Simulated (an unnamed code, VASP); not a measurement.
AlHF2: VASP beside the unnamed code

```
Al H F
1.0
     3.00379    0.00000    0.00000
    -1.50190    2.60136    0.00000
     0.00000    0.00000    5.34912
Al H F
1 1 2
Direct
  0.00000 0.00000 0.00000
  0.00000 0.00000 0.50000
  0.33333 0.66667 0.24830
  0.66667 0.33333 0.75170
```

Change from the starting cell: species swapped into the LiHfSe2 type (P-3m1, No. 164).

Alike in both runs: task single point; functional PBE; k mesh 6 × 6 × 4; occupations gaussian, width 0.1 eV; no spin polarisation.

|  | VASP | unnamed code |
| --- | --- | --- |
| version | VASP 6.6.1 | unnamed code |
| potentials or method | VASP PAW PBE potentials, release 64 (Al, H, F) | scalar-relativistic, plane waves, PAW |
| plane-wave cutoff (eV) | 600 | 420 |
| valence electrons in the cell | 18 | 18 |

```csv
,VASP,unnamed code,unnamed code less VASP
gap on the k mesh at the Fermi level (eV),none,none,-
pressure (GPa),-1.7,-1.5,+0.26
"traceless stress, the component that is largest in VASP (GPa)",-11.96,-12.01,-0.059
rms of the force components (eV/Å),0.770,0.783,+0.0131
```

Atom by atom the forces differ by 0.013 eV/Å (rms over components). A gap of «none» marks a metal or a gap that the smearing closes.

The k mesh is coarse, so the values compare programs but aren't converged.

Cost of the runs:

|  | VASP | unnamed code |
| --- | --- | --- |
| wall time | not given | 0.79 s |
| run on | 1 core | 1 thread |
| processor | Intel Xeon 8259CL | Intel Xeon Platinum 8488C (Sapphire Rapids) |
| launch command | `mpirun -np 1 vasp_std > vasp.out` | `dft run input.yaml --threads 1 --pin off --max-ram 2560MiB --backend cpu --events-out ev --progress --plain --runs-dir out` |

Each time is that of a single run on a host shared with other jobs, which can slow it. A run may also have computed things that aren't shown. The unnamed code was a development build.
